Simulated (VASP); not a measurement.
# ZnS in VASP: relaxation of the atoms with PBEsol

Aim: the relaxation of the atoms of ZnS with PBEsol.

Everything below comes from runs of VASP 6.6.1. Logs are shortened: lines on timing, memory, paths and dates and some standing lists are left out, and cuts for length are marked.

## 1. The cell of the first run

The cell holds a slab with vacuum, 16 atoms: a = 3.782 Å, b = 6.209 Å, c = 25.917 Å, α = 90.00°, β = 90.00°, γ = 90.00°.

## 2. Relaxation of the atoms, PBEsol

INCAR

```
PREC = Accurate
ENCUT = 520
EDIFF = 1E-7
ISMEAR = 0
SIGMA = 0.05
LREAL = Auto
LASPH = True
NELM = 100
ALGO = Normal
ISIF = 2
LWAVE = False
LCHARG = False
LDIPOL = True
IDIPOL = 3
DIPOL = 0.5 0.5 0.500
GGA = PS
IBRION = 2
NSW = 80
EDIFFG = -0.02
LUSENCCL = False
```

KPOINTS

```
Automatic mesh
0
Gamma
  7 5 1
```

POSCAR

```
ZnS
1.0
    3.7815892047      0.0000000000      0.0000000000
    0.0000000000      6.2089530274      0.0000000000
    0.0000000000      0.0000000000     25.9165077266
Zn S
8 8
Direct
    0.0000000000      0.9945572075      0.2893908423
    0.5000000000      0.4945572075      0.3315126738
    0.5000000000      0.9945572075      0.4157563369
    0.0000000000      0.4945572075      0.4578781685
    0.0000000000      0.9945572075      0.5421218315
    0.5000000000      0.4945572075      0.5842436631
    0.5000000000      0.9945572075      0.6684873262
    0.0000000000      0.4945572075      0.7106091577
    0.0000000000      0.6204427925      0.2893908423
    0.5000000000      0.1204427925      0.3315126738
    0.5000000000      0.6204427925      0.4157563369
    0.0000000000      0.1204427925      0.4578781685
    0.0000000000      0.6204427925      0.5421218315
    0.5000000000      0.1204427925      0.5842436631
    0.5000000000      0.6204427925      0.6684873262
    0.0000000000      0.1204427925      0.7106091577
```

Potentials or basis: VASP PAW PBE potentials, release 64 (Zn, S).

On the command line:

```sh
cat potpaw_PBE.64/Zn/POTCAR potpaw_PBE.64/S/POTCAR > POTCAR
mpirun -np 1 vasp_std > vasp.out
```

OUTCAR:

```text
PREC = Accurate
   ENCUT = 520
   EDIFF = 1E-7
   ISMEAR = 0
   LREAL = Auto
   LASPH = True
   NELM = 100
   ISIF = 2
   GGA = PS
   IBRION = 2
   NSW = 80
   EDIFFG = -0.02

 ion  position               nearest neighbor table
   1  0.000  0.995  0.289-  10 2.32  10 2.32   9 2.32
   2  0.500  0.495  0.332-   9 2.32   9 2.32  11 2.32  10 2.32
   3  0.500  0.995  0.416-  10 2.32  12 2.32  12 2.32  11 2.32
   4  0.000  0.495  0.458-  13 2.32  11 2.32  11 2.32  12 2.32
   5  0.000  0.995  0.542-  12 2.32  14 2.32  14 2.32  13 2.32
   6  0.500  0.495  0.584-  15 2.32  13 2.32  13 2.32  14 2.32
   7  0.500  0.995  0.668-  16 2.32  16 2.32  14 2.32  15 2.32
   8  0.000  0.495  0.711-  15 2.32  15 2.32  16 2.32
   9  0.000  0.620  0.289-   2 2.32   2 2.32   1 2.32
  10  0.500  0.120  0.332-   1 2.32   1 2.32   3 2.32   2 2.32
  11  0.500  0.620  0.416-   2 2.32   4 2.32   4 2.32   3 2.32
  12  0.000  0.120  0.458-   5 2.32   3 2.32   3 2.32   4 2.32
  13  0.000  0.620  0.542-   4 2.32   6 2.32   6 2.32   5 2.32
  14  0.500  0.120  0.584-   7 2.32   5 2.32   5 2.32   6 2.32
  15  0.500  0.620  0.668-   8 2.32   8 2.32   6 2.32   7 2.32
  16  0.000  0.120  0.711-   7 2.32   7 2.32   8 2.32

  LATTYP: Found a simple orthorhombic cell.
 ALAT       =     3.7815892047
 B/A-ratio  =     1.6418898752
 C/A-ratio  =     6.8533376641

  Lattice vectors:

 A1 = (   3.7815892047,   0.0000000000,   0.0000000000)
 A2 = (   0.0000000000,   6.2089530274,   0.0000000000)
 A3 = (   0.0000000000,   0.0000000000,  25.9165077266)

Analysis of symmetry for initial positions (statically):
=====================================================================
 Subroutine PRICEL returns:
 Original cell was already a primitive cell.

 Routine SETGRP: Setting up the symmetry group for a
 simple orthorhombic supercell.

 Subroutine GETGRP returns: Found  4 space group operations
 (whereof  2 operations were pure point group operations)
 out of a pool of  8 trial point group operations.

The static configuration has the point symmetry C_1h.
 The point group associated with its full space group is C_2v.

Analysis of symmetry for dynamics (positions and initial velocities):
=====================================================================
 Subroutine PRICEL returns:
 Original cell was already a primitive cell.

 Routine SETGRP: Setting up the symmetry group for a
 simple orthorhombic supercell.

 Subroutine GETGRP returns: Found  4 space group operations
 (whereof  2 operations were pure point group operations)
 out of a pool of  8 trial point group operations.

The dynamic configuration has the point symmetry C_1h.
 The point group associated with its full space group is C_2v.

 Subroutine INISYM returns: Found  4 space group operations
 (whereof  2 operations are pure point group operations),
 and found     1 'primitive' translations

----------------------------------------------------------------------------------------

                                     Primitive cell

  volume of cell :     608.5121

  direct lattice vectors                    reciprocal lattice vectors
     3.781589205  0.000000000  0.000000000     0.264439088  0.000000000  0.000000000
     0.000000000  6.208953027  0.000000000     0.000000000  0.161057749  0.000000000
     0.000000000  0.000000000 25.916507727     0.000000000  0.000000000  0.038585446

  length of vectors
     3.781589205  6.208953027 25.916507727     0.264439088  0.161057749  0.038585446

  position of ions in fractional coordinates (direct lattice)
     0.000000000  0.994557208  0.289390842
     0.500000000  0.494557208  0.331512674
     0.500000000  0.994557208  0.415756337
     0.000000000  0.494557208  0.457878169
     0.000000000  0.994557208  0.542121831
     0.500000000  0.494557208  0.584243663
[... 8 lines left out ...]
     0.500000000  0.620442793  0.668487326
     0.000000000  0.120442793  0.710609158

  ion indices of the primitive-cell ions
   primitive index   ion index
                 1           1
                 2           2
                 3           3
                 4           4
                 5           5
                 6           6
[... 47 lines left out ...]
  0.000000  0.400000  0.000000      2.000000
  0.142857  0.400000  0.000000      4.000000
  0.285714  0.400000  0.000000      4.000000
  0.428571  0.400000  0.000000      4.000000
   k-points           NKPTS =     12   k-points in BZ     NKDIM =     12   number of bands    NBANDS=     86
   number of dos      NEDOS =    301   number of ions     NIONS =     16
   total plane-waves  NPLWV = 263424
   dimension x,y,z NGX =    28 NGY =   48 NGZ =  196
   dimension x,y,z NGXF=    56 NGYF=   96 NGZF=  392
   ions per type =               8   8
   NGX,Y,Z   is equivalent  to a cutoff of  12.31, 12.85, 12.57 a.u.
   NGXF,Y,Z  is equivalent  to a cutoff of  24.62, 25.70, 25.15 a.u.
 SYSTEM =  unknown system
   PREC   = accura    normal or accurate (medium, high low for compatibility)
   ISTART =      0    job   : 0-new  1-cont  2-samecut
   ICHARG =      2    charge: 1-file 2-atom 10-const
   ISPIN  =      1    spin polarized calculation?
   LNONCOLLINEAR =      F non collinear calculations
   LSORBIT =      F    spin-orbit coupling
   LASPH  =      T    aspherical Exc in radial PAW
   ENCUT  =  520.0 eV  38.22 Ry    6.18 a.u.   7.03 11.54 48.19*2*pi/ulx,y,z
   NELM   =    100;   NELMIN=  2; NELMDL= -5     # of ELM steps
   EDIFF  = 0.1E-06   stopping-criterion for ELM
   LREAL  =      T    real-space projection
   EDIFFG = -.2E-01   stopping-criterion for IOM
   NSW    =     80    number of steps for IOM
   IBRION =      2    ionic relax: 0-MD 1-quasi-New 2-CG
   NFREE  =      1    steps in history (QN), initial steepest desc. (CG)
   ISIF   =      2    stress and relaxation
   ISYM   =      2    0-nonsym 1-usesym 2-fastsym
   POTIM  = 0.5000    time-step for ionic-motion
   TEBEG  =    0.0;   TEEND  =   0.0 temperature during run
   PSTRESS=    0.0 pullay stress
   NELECT =     144.0000    total number of electrons
   NUPDOWN=      -1.0000    fix difference up-down
   EMIN   =  10.00;   EMAX   =-10.00  energy-range for DOS
   EFERMI =   0.00;   METHOD = LEGACY
   ISMEAR =     0;   SIGMA  =   0.05  broadening in eV -4-tet -1-fermi 0-gaus
   EFERMI_NEDOS =   21; number of points for ismear=-14 and -15
   IALGO  =     38    algorithm
   IMIX   =      4    mixing-type and parameters
     AMIX     =   0.40;   BMIX     =  1.00
     AMIX_MAG =   1.60;   BMIX_MAG =  1.00
  volume/ion in A,a.u.               =      38.03       256.65
  Fermi-wavevector in a.u.,A,eV,Ry     =   1.012603  1.913542 13.950939  1.025365
  Thomas-Fermi vector in A             =   2.145722
   LORBIT       =      0    0 simple, 1 ext, 2 COOP (PROOUT), +10 PAW based schemes
   GGA     = PS    functional components
   LHFCALC =     F    Hartree Fock is set to
   AEXX    =    0.0000 exact exchange contribution
   IVDW    =     0    specifies the selected vdW correction
   LEPSILON=     F    determine dielectric tensor
   LRPA    =     F    only Hartree local field effects (RPA)
 conjugate gradient relaxation of ions
 non-spin polarized calculation
 Gauss-broadening in eV      SIGMA  =   0.05
  energy-cutoff  :      520.00
  volume of cell :      608.51
 maximum number of plane-waves:     16434
   NGX = 15   NGY = 23   NGZ = 97

--------------------------------------- Ionic step        1  -------------------------------------------

 number of electron     144.0000100 magnetization

 Free energy of the ion-electron system (eV)
  ---------------------------------------------------
  ext. energy  EPLUGINS =         0.00000000
  ---------------------------------------------------
  free energy    TOTEN  =       -58.17212011 eV

  energy without entropy =      -58.17212011  energy(sigma->0) =      -58.17212011

------------------------ aborting loop because EDIFF is reached ----------------------------------------

  FORCE on cell =-STRESS in cart. coord.  units (eV):
  Direction    XX          YY          ZZ          XY          YZ          ZX
  --------------------------------------------------------------------------------------
  -------------------------------------------------------------------------------------
  Total       -1.4428900     -4.2062285     -0.3415770      0.0000000      0.0000000      0.0000000
  in kB       -3.7990464    -11.0747578     -0.8993526      0.0000000      0.0000000      0.0000000
  external PRESSURE =      -5.2577189 kB  Pullay stress =       0.0000000 kB
[... 131 lines left out ...]
  FREE ENERGIE OF THE ION-ELECTRON SYSTEM (eV)
  ---------------------------------------------------
  free  energy   TOTEN  =       -58.8390659335 eV

  energy  without entropy=      -58.8390659335  energy(sigma->0) =      -58.83906593

[... ionic steps 4 to 16 ...]

--------------------------------------- Ionic step       17  -------------------------------------------

 number of electron     144.0000051 magnetization

------------------------ aborting loop because EDIFF is reached ----------------------------------------
[... 89 lines left out ...]
  FREE ENERGIE OF THE ION-ELECTRON SYSTEM (eV)
  ---------------------------------------------------
  free  energy   TOTEN  =       -59.2812095117 eV

  energy  without entropy=      -59.2812095117  energy(sigma->0) =      -59.28120951

 dipolmoment           0.000000      0.000000      0.000000 electrons x Angstroem

--------------------------------------- Ionic step       19  -------------------------------------------

 number of electron     144.0000048 magnetization

 dipolmoment           0.000000      0.000000     -0.000000 electrons x Angstroem

 Free energy of the ion-electron system (eV)
  ---------------------------------------------------
  ext. energy  EPLUGINS =         0.00000000
  ---------------------------------------------------
  free energy    TOTEN  =       -59.28151423 eV

  energy without entropy =      -59.28151423  energy(sigma->0) =      -59.28151423

 E-fermi :  -1.5517     XC(G=0):  -5.4606

 val. band max:       -1.7691018052   @ k =   0.0000   0.0000   0.0000
 cond. band min:       0.4653339890   @ k =   0.0000   0.0000   0.0000
 fundamental gap:      2.2344357941
 Fermi energy:        -1.5517337072

 k-point     1 :       0.0000    0.0000    0.0000
  band No.  band energies     occupation
      1     -15.1211      2.00000
      2     -14.8850      2.00000
      3     -14.5556      2.00000
      4     -14.2738      2.00000
      5     -14.1249      2.00000
      6     -13.9554      2.00000
[... 1033 lines left out ...]
     83       3.3541      0.00000
     84       3.5659      0.00000
 [bands above 84 left out]

------------------------ aborting loop because EDIFF is reached ----------------------------------------

 vacuum level on the upper side and lower side of the slab       (xc-potential included)        -0.063        -0.063

  FORCE on cell =-STRESS in cart. coord.  units (eV):
  Direction    XX          YY          ZZ          XY          YZ          ZX
  --------------------------------------------------------------------------------------
  -------------------------------------------------------------------------------------
  Total       -0.7189353      0.0936658     -0.0092405      0.0000000      0.0000000      0.0000000
  in kB       -1.8929154      0.2466166     -0.0243297      0.0000000      0.0000000      0.0000000
  external PRESSURE =      -0.5568761 kB  Pullay stress =       0.0000000 kB
[... 31 lines left out ...]
  FREE ENERGIE OF THE ION-ELECTRON SYSTEM (eV)
  ---------------------------------------------------
  free  energy   TOTEN  =       -59.2815142315 eV

  energy  without entropy=      -59.2815142315  energy(sigma->0) =      -59.28151423

 reached required accuracy - stopping structural energy minimisation

 vacuum level on the upper side and lower side of the slab         4.134         4.134
```

Run time: 48 min. Hardware: 1 × NVIDIA H100 80GB with 1 thread of AMD EPYC 7R13 (Zen 3), shared host; peak memory 1.7 GiB.

What came out:

```
Free energy                  : -59.2815 eV
Energy gained by relaxing    : 69.3 meV/atom
Ionic steps                  : 19
Largest force after relaxing : 0.015 eV/Å
Band gap on the k mesh       : 2.23 eV
```

Forces on the atoms (eV/Å):
```
Zn   0.000 -0.008  0.005
Zn   0.000 -0.002 -0.006
Zn   0.000  0.015  0.001
Zn   0.000 -0.002  0.009
Zn   0.000 -0.002 -0.009
Zn   0.000  0.015 -0.001
Zn   0.000 -0.002  0.006
Zn   0.000 -0.008 -0.005
S    0.000  0.004  0.000
S    0.000 -0.007 -0.006
S    0.000 -0.009 -0.004
S    0.000  0.009 -0.006
S    0.000  0.009  0.006
S    0.000 -0.009  0.004
S    0.000 -0.007  0.006
S    0.000  0.004  0.000
```

The path:
```csv
step,energy change (eV),largest force (eV/Å),pressure (GPa)
1,0.0000,1.6832,-0.53
2,-0.3796,1.2650,-0.37
3,-0.6669,1.0296,0.04
4,-0.8739,0.4471,-0.10
5,-0.9092,0.5951,-0.18
6,-1.0160,0.3788,-0.23
7,-1.0432,0.3240,-0.25
8,-1.0647,0.1364,-0.21
9,-1.0664,0.1630,-0.19
10,-1.0773,0.1202,-0.18
11,-1.0914,0.1735,-0.16
12,-1.0998,0.0930,-0.12
13,-1.1060,0.0864,-0.07
14,-1.1061,0.0939,-0.06
15,-1.1084,0.0367,-0.05
16,-1.1086,0.0327,-0.04
17,-1.1091,0.0282,-0.05
18,-1.1091,0.0365,-0.06
19,-1.1094,0.0153,-0.06
```

Final structure:
```xyz
16
Lattice="3.7816 0.0000 0.0000 0.0000 6.2090 0.0000 0.0000 0.0000 25.9165" Properties=species:S:1:pos:R:3 pbc="T T T"
Zn    0.0000    5.8864    8.0161
Zn    1.8908    3.1804    8.4696
Zn    1.8908    0.0020   10.8235
Zn    0.0000    3.1263   11.8240
Zn    0.0000    0.0218   14.0925
Zn    1.8908    3.1064   15.0930
Zn    1.8908    0.0759   17.4469
Zn    0.0000    2.7819   17.9004
S     0.0000    3.8001    7.3242
S     1.8908    0.8017    8.6068
S     1.8908    3.8900   10.7283
S     0.0000    0.7962   11.8952
S     0.0000    3.9006   14.0213
S     1.8908    0.7856   15.1883
S     1.8908    3.9061   17.3097
S     0.0000    0.6956   18.5924
```

Caveat: the PAW data sets were made with another functional, which shifts forces and pressure a little.
